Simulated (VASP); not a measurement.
Wanted: the native input for a VASP 6.6.1 run.

```yaml
Task: single point
Functional: PBE
Potentials_or_basis: VASP PAW PBE potentials, release 64 (Li_sv, N, H)
Cutoff: 520 eV
k_mesh: 2 × 2 × 1
Occupations: gaussian, width 0.15 eV
Spin: no spin polarisation
Dipole_correction: no
Further_INCAR_settings: LREAL = Auto; ALGO = Normal; EDIFF = 1e-06; NBANDS = 64
```

The structure of Li27HN lies in POSCAR:

```
Li27HN
1.0
   10.4700000000      0.0000000000      0.0000000000
    0.0000000000     10.4700000000      0.0000000000
    0.0000000000      0.0000000000     16.4900000000
Li N H
27 1 1
Direct
    0.0000000000      0.0000000000      0.0606428000
    0.3333333000      0.0000000000      0.0606428000
    0.6666667000      0.0000000000      0.0606428000
    0.0000000000      0.3333333000      0.0606428000
    0.3333333000      0.3333333000      0.0606428000
    0.6666667000      0.3333333000      0.0606428000
    0.0000000000      0.6666667000      0.0606428000
    0.3333333000      0.6666667000      0.0606428000
    0.6666667000      0.6666667000      0.0606428000
    0.1562712304      0.1770748008      0.1662695024
    0.5106331846      0.1773270666      0.1663446375
    0.8331643970      0.1599551332      0.1629811331
    0.1736107019      0.4999362582      0.1629419241
    0.4933857130      0.4999255052      0.1630696216
    0.8336522904      0.5001625827      0.1679311693
    0.1563973975      0.8230959671      0.1663489213
    0.5105011305      0.8228608505      0.1663766480
    0.8331735540      0.8401856430      0.1630157304
    0.0007342606      0.0001696498      0.2676600427
    0.3336088795      0.0003293094      0.2542816560
    0.6659067205      0.0001111658      0.2677405710
   -0.0313833034      0.3648386965      0.2695285722
    0.3331642908      0.3324712555      0.2676943657
    0.6987326924      0.3650568736      0.2697180901
   -0.0310386443      0.6352910404      0.2695231451
    0.3332373896      0.6673365505      0.2677005656
    0.6984682447      0.6350037753      0.2697747968
    0.8338466724      0.5002233354      0.2818901542
    0.8344978654      0.5004307660      0.3446793337
```

One way to write it, as run:

INCAR

```
SYSTEM = Li27HN
PREC = Accurate
ENCUT = 520
EDIFF = 1E-6
ISMEAR = 0
SIGMA = 0.15
LREAL = Auto
LASPH = .True.
NELM = 100
ALGO = Normal
ISIF = 2
LWAVE = .False.
LCHARG = .True.
GGA = PE
LELF = .True.
LVHAR = .True.
NBANDS = 64
```

KPOINTS

```
Automatic mesh
0
Gamma
  2 2 1
  0 0 0
```

Potentials or basis: VASP PAW PBE potentials, release 64 (Li_sv, N, H).

The run is started by

```bash
$ cat potpaw_PBE.64/Li_sv/POTCAR potpaw_PBE.64/N/POTCAR potpaw_PBE.64/H/POTCAR > POTCAR
$ mpirun -np 1 vasp_std > vasp.out
```

It gave:

| Property | Result |
| --- | --- |
| Largest force | 0.157 eV/Å |
| Band gap on the k mesh | zero (an odd number of electrons rules out a gap without spin polarisation) |

Caveat: there is no dipole correction, which matters where the two faces differ.

It took 12 min on 1 thread of Intel(R) Xeon(R) 6975P-C (Granite Rapids) (shared host), peak memory 1.6 GiB.
